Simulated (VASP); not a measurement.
A run of VASP 6.6.1:

File POSCAR:

```
PtSe2
1.0
    2.6741049325     -3.7947828260      0.0000000000
    2.6741049325      3.7947828260      0.0000000000
    0.0000000000      0.0000000000      3.9501125497
Pt Se
1 2
Direct
    0.0000000000      0.0000000000      0.5603979749
    0.0000000000      0.5000000000      0.3518137776
    0.5000000000      0.0000000000      0.3518137776
```

The input INCAR.step1:

```
SYSTEM = PtSe2
PREC     = Accurate       ! precision mode
ENCUT    = 520            ! plane-wave cutoff, eV
EDIFF    = 1E-6           ! SCF threshold, eV
ISMEAR   = 0              ! smearing method
SIGMA    = 0.1            ! smearing width, eV
LREAL    = .False.        ! projectors in reciprocal space
LASPH    = .True.         ! aspherical terms in the spheres
NELM     = 100            ! most SCF steps
ALGO     = Normal         ! electronic algorithm
ISIF     = 2              ! what is computed and relaxed
LWAVE    = .False.        ! write WAVECAR
LCHARG   = .True.         ! write CHGCAR
LMAXMIX  = 4              ! l up to which the mixer works
GGA      = PE             ! functional
NBANDS   = 18             ! bands
```

The input KPOINTS.step1:

```
regular mesh
0
Gamma
  10 10 12
  0 0 0
```

The input INCAR.step2:

```
SYSTEM = PtSe2
PREC     = Accurate       ! precision mode
ENCUT    = 520            ! plane-wave cutoff, eV
EDIFF    = 1E-6           ! SCF threshold, eV
ISMEAR   = -5             ! smearing method
SIGMA    = 0.1            ! smearing width, eV
LREAL    = .False.        ! projectors in reciprocal space
LASPH    = .True.         ! aspherical terms in the spheres
NELM     = 100            ! most SCF steps
ALGO     = Normal         ! electronic algorithm
ISIF     = 2              ! what is computed and relaxed
LWAVE    = .False.        ! write WAVECAR
LCHARG   = .False.        ! write CHGCAR
LMAXMIX  = 4              ! l up to which the mixer works
GGA      = PE             ! functional
LORBIT   = 10             ! projections on sites
NBANDS   = 18             ! bands
NEDOS    = 1001           ! points of the DOS
ICHARG   = 11             ! starting density
```

File KPOINTS.step2:

```
regular mesh
0
Gamma
  15 15 18
  0 0 0
```

Potentials or basis: VASP PAW PBE potentials, release 64 (Pt, Se).

Command:

```sh
$ cat potpaw_PBE.64/Pt/POTCAR potpaw_PBE.64/Se/POTCAR > POTCAR
$ cp INCAR.step1 INCAR
$ cp KPOINTS.step1 KPOINTS
$ mpirun -np 1 vasp_std > vasp.out
$ cp INCAR.step2 INCAR
$ cp KPOINTS.step2 KPOINTS
$ mpirun -np 1 vasp_std > vasp.out
```

Hardware: 1 thread of Intel Xeon 8259CL (shared host).

Problem. Estimate the wall time of this run.

Solution. It took 17 min on 1 thread of Intel Xeon 8259CL, on a shared host, peak memory 0.92 GiB. Counts: k points 640.
